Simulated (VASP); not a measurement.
A run of VASP 6.6.1:

The input INCAR:

```
PREC = Accurate ; ENCUT = 400
EDIFF = 1E-6 ; ISMEAR = -1
SIGMA = 0.05 ; LREAL = False
LASPH = True ; NELM = 120
ALGO = Normal ; ISIF = 2
LWAVE = False ; LCHARG = False
LDIPOL = True ; IDIPOL = 3
DIPOL = 0.5 0.5 0.500 ; GGA = CA
NBANDS = 26 ; EFIELD = -0.3
GGA_COMPAT = False ; NELMDL = -8
```

The input KPOINTS:

```
regular mesh
0
Gamma
  6 6 1
```

File POSCAR:

```
HgTe
1.0
    4.5807370000      0.0000000000      0.0000000000
   -3.5190043409      2.9325347248      0.0000000000
    0.0000000000      0.0000000000     18.4606992287
Hg Te
2 2
Direct
    0.0000000358      0.5000000358      0.4416715916
    0.5000001074      0.0000001074      0.6749852253
    0.0000000000      0.0000000000      0.3250147747
    0.5000000716      0.5000000716      0.5583284084
```

Potentials or basis: VASP PAW LDA potentials, release 64 (Hg, Te).

The run is started by

```bash
$ cat potpaw_LDA.64/Hg/POTCAR potpaw_LDA.64/Te/POTCAR > POTCAR
$ mpirun -np 1 vasp_std > vasp.out
```

Hardware: 1 thread of Intel Xeon 8481C (shared host).

Question: How long does it take, and how much memory?

Answer: It took 2.4 min on 1 thread of Intel Xeon 8481C, with other jobs on the host, peak memory 0.29 GiB. Counts: scf iterations 23, k points 20.
